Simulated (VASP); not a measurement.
# TiTe (zincblende type) (F-43m) in VASP: notebook, part 2 of 2

VASP 6.6.1. The steps go on from the part before.

## (3) Relaxation of cell and atoms, PBE

This run uses another cell than the first one, of 33.20 Å³/atom.

The input, INCAR:

```
ALGO     = Normal         # electronic algorithm
EDIFF    = 1E-6           # SCF threshold, eV
EDIFFG   = -0.005         # ionic threshold
ENCUT    = 600            # plane-wave cutoff, eV
GGA      = PE             # functional
IBRION   = 2              # ionic algorithm
ISIF     = 3              # what is computed and relaxed
ISMEAR   = -1             # smearing method
LASPH    = T              # aspherical terms in the spheres
LCHARG   = F              # write CHGCAR
LREAL    = F              # projectors in reciprocal space
LWAVE    = F              # write WAVECAR
NELM     = 60             # most SCF steps
NSW      = 100            # ionic steps
PREC     = Accurate       # precision mode
SIGMA    = 0.03           # smearing width, eV
```

The input, KPOINTS:

```
k-points
0
Gamma
  10 10 10
```

The input, POSCAR:

```
TiTe
1.0
    0.0000000000      3.2139672296      3.2139672296
    3.2139672296      0.0000000000      3.2139672296
    3.2139672296      3.2139672296      0.0000000000
Ti Te
1 1
Direct
    0.0000000000      0.0000000000      0.0000000000
    0.2500000000      0.2500000000      0.2500000000
```

Potentials or basis: VASP PAW PBE potentials, release 64 (Ti_sv, Te).

Command:

```
cat potpaw_PBE.64/Ti_sv/POTCAR potpaw_PBE.64/Te/POTCAR > POTCAR
mpirun -np 1 vasp_std > vasp.out
```

OUTCAR:

```text
EDIFF = 1E-6
   EDIFFG = -0.005
   ENCUT = 600
   GGA = PE
   IBRION = 2
   ISIF = 3
   ISMEAR = -1
   LASPH = T
   LREAL = F
   NELM = 60
   NSW = 100
   PREC = Accurate

 ion  position               nearest neighbor table
   1  0.000  0.000  0.000-   2 2.78   2 2.78   2 2.78   2 2.78
   2  0.250  0.250  0.250-   1 2.78   1 2.78   1 2.78   1 2.78

  LATTYP: Found a face centered cubic cell.
 ALAT       =     6.4279344592

  Lattice vectors:

 A1 = (   0.0000000000,   3.2139672296,   3.2139672296)
 A2 = (   3.2139672296,   0.0000000000,   3.2139672296)
 A3 = (   3.2139672296,   3.2139672296,   0.0000000000)

Analysis of symmetry for initial positions (statically):
=====================================================================
 Subroutine PRICEL returns:
 Original cell was already a primitive cell.

 Routine SETGRP: Setting up the symmetry group for a
 face centered cubic supercell.

 Subroutine GETGRP returns: Found 24 space group operations
 (whereof 24 operations were pure point group operations)
 out of a pool of 48 trial point group operations.

The static configuration has the point symmetry T_d .

Analysis of symmetry for dynamics (positions and initial velocities):
=====================================================================
 Subroutine PRICEL returns:
 Original cell was already a primitive cell.

 Routine SETGRP: Setting up the symmetry group for a
 face centered cubic supercell.

[... 164 lines left out ...]
      2     -29.0085      2.00000
      3     -29.0085      2.00000
      4     -29.0085      2.00000
      5      -7.1722      2.00000
      6       1.8800      2.00000
      7       1.8800      2.00000
      8       1.8800      2.00000
      9       5.0855      0.09334
     10       5.0855      0.09334
     11       6.2169      0.00000
     12       7.5743      0.00000
     13       7.5743      0.00000
[... 469 lines left out ...]
  FREE ENERGIE OF THE ION-ELECTRON SYSTEM (eV)
  ---------------------------------------------------
  free  energy   TOTEN  =       -11.0730652108 eV

  energy  without entropy=      -11.0561531634  energy(sigma->0) =      -11.06460919

[... ionic steps 4 to 16 ...]

--------------------------------------- Ionic step       17  -------------------------------------------

 number of electron      17.9999996 magnetization

------------------------ aborting loop because EDIFF is reached ----------------------------------------
[... 67 lines left out ...]
--------------------------------------- Ionic step       19  -------------------------------------------

 number of electron      17.9999996 magnetization

 Free energy of the ion-electron system (eV)
  ---------------------------------------------------
  ext. energy  EPLUGINS =         0.00000000
  ---------------------------------------------------
  free energy    TOTEN  =       -11.07306636 eV

  energy without entropy =      -11.05614146  energy(sigma->0) =      -11.06460391

 E-fermi :   5.7179     XC(G=0):  -9.0062

 val. band max:        5.7119871101   @ k =   0.1000   0.1000   0.0000
 cond. band min:       5.7196395669   @ k =  -0.3000   0.3000   0.0000
 fundamental gap:      0.0076524568
 Fermi energy:         5.7178862414

 k-point     1 :       0.0000    0.0000    0.0000
  band No.  band energies     occupation
      1     -51.8952      2.00000
      2     -28.1870      2.00000
      3     -28.1870      2.00000
      4     -28.1870      2.00000
      5      -6.7263      2.00000
      6       2.4531      2.00000
      7       2.4531      2.00000
      8       2.4531      2.00000
      9       5.8145      0.07678
     10       5.8145      0.07678
     11       7.2602      0.00000
     12       8.6820      0.00000
     13       8.6820      0.00000
[... 397 lines left out ...]
  FREE ENERGIE OF THE ION-ELECTRON SYSTEM (eV)
  ---------------------------------------------------
  free  energy   TOTEN  =       -11.0730663558 eV

  energy  without entropy=      -11.0561414579  energy(sigma->0) =      -11.06460391

 reached required accuracy - stopping structural energy minimisation
```

CONTCAR:

```text
TiTe
   1.00000000000000
     0.0000000000000000    3.1249147509179371    3.1249147509179371
     3.1249147509179371   -0.0000000000000000    3.1249147509179371
     3.1249147509179371    3.1249147509179371   -0.0000000000000000
  Ti              Te
     1     1
Direct
     0.0000000000000000    0.0000000000000000    0.0000000000000000
     0.2500000000000000    0.2500000000000000    0.2500000000000000

  0.00000000E+00  0.00000000E+00  0.00000000E+00
  0.00000000E+00  0.00000000E+00  0.00000000E+00
```

It took 2.5 min on 1 thread of Intel Xeon 6975P-C (Granite Rapids), shared host; peak memory 0.24 GiB.

What came out:

| Item | Value |
| --- | --- |
| Free energy | -11.0731 eV |
| Relaxed volume | 30.52 Å³/atom |
| Relaxed cell | a = 4.419 Å, b = 4.419 Å, c = 4.419 Å, α = 60.00°, β = 60.00°, γ = 60.00° |
| Space group after relaxing (to 0.1 Å) | F-43m (No. 216) |
| Energy gained by relaxing | 33.7 meV/atom |
| Ionic steps | 19 |
| Pressure after relaxing | 0.0 GPa |
| Band gap on the k mesh | zero (bands 9 and 10 overlap by 0.21 eV) |

Step by step:
| step | energy change (eV) | largest force (eV/Å) | pressure (GPa) | volume (Å³) |
| --- | --- | --- | --- | --- |
| 1 | 0.0000 | 0.0000 | -3.70 | 66.40 |
| 2 | -0.0587 | 0.0000 | 1.62 | 59.29 |
| 3 | -0.0674 | 0.0000 | 0.03 | 61.01 |
| 4 | -0.0673 | 0.0000 | -0.07 | 61.12 |
| 5 | -0.0673 | 0.0000 | -0.06 | 61.11 |
| 6 | -0.0673 | 0.0000 | -0.08 | 61.11 |
| 7 | -0.0673 | 0.0000 | -0.07 | 61.11 |
| 8 | -0.0673 | 0.0000 | -0.07 | 61.11 |
| 9 | -0.0673 | 0.0000 | -0.07 | 61.11 |
| 10 | -0.0673 | 0.0000 | -0.07 | 61.11 |
| 11 | -0.0673 | 0.0000 | -0.07 | 61.11 |
| 12 | -0.0673 | 0.0000 | -0.06 | 61.10 |
| 13 | -0.0673 | 0.0000 | -0.07 | 61.10 |
| 14 | -0.0673 | 0.0000 | -0.06 | 61.09 |
| 15 | -0.0674 | 0.0000 | -0.05 | 61.07 |
| 16 | -0.0674 | 0.0000 | -0.03 | 61.04 |
| 17 | -0.0674 | 0.0000 | 0.05 | 60.97 |
| 18 | -0.0674 | 0.0000 | 0.04 | 61.02 |
| 19 | -0.0674 | 0.0000 | 0.02 | 61.03 |

Final structure:
```
Ti Te
1.0
     0.00000    3.12491    3.12491
     3.12491    0.00000    3.12491
     3.12491    3.12491    0.00000
Ti Te
1 1
Direct
  0.00000 0.00000 0.00000
  0.25000 0.25000 0.25000
```

Levels at points of the mesh, in eV from the Fermi level:
| k point | band 6 | band 7 | band 8 | band 9 | band 10 | band 11 | band 12 | band 13 |
| --- | --- | --- | --- | --- | --- | --- | --- | --- |
| (0.00, 0.00, 0.00) | -3.26 | -3.26 | -3.26 | 0.10 | 0.10 | 1.54 | 2.96 | 2.96 |
| (0.50, 0.00, 0.00) | -5.01 | -3.15 | -3.15 | 0.19 | 0.22 | 0.22 | 1.59 | 1.59 |
| (0.50, 0.50, 0.00) | -4.99 | -3.16 | -3.16 | -0.78 | 0.13 | 0.44 | 0.64 | 0.64 |

Caveat: spin-orbit coupling is left out, which moves the levels of the heavy elements.
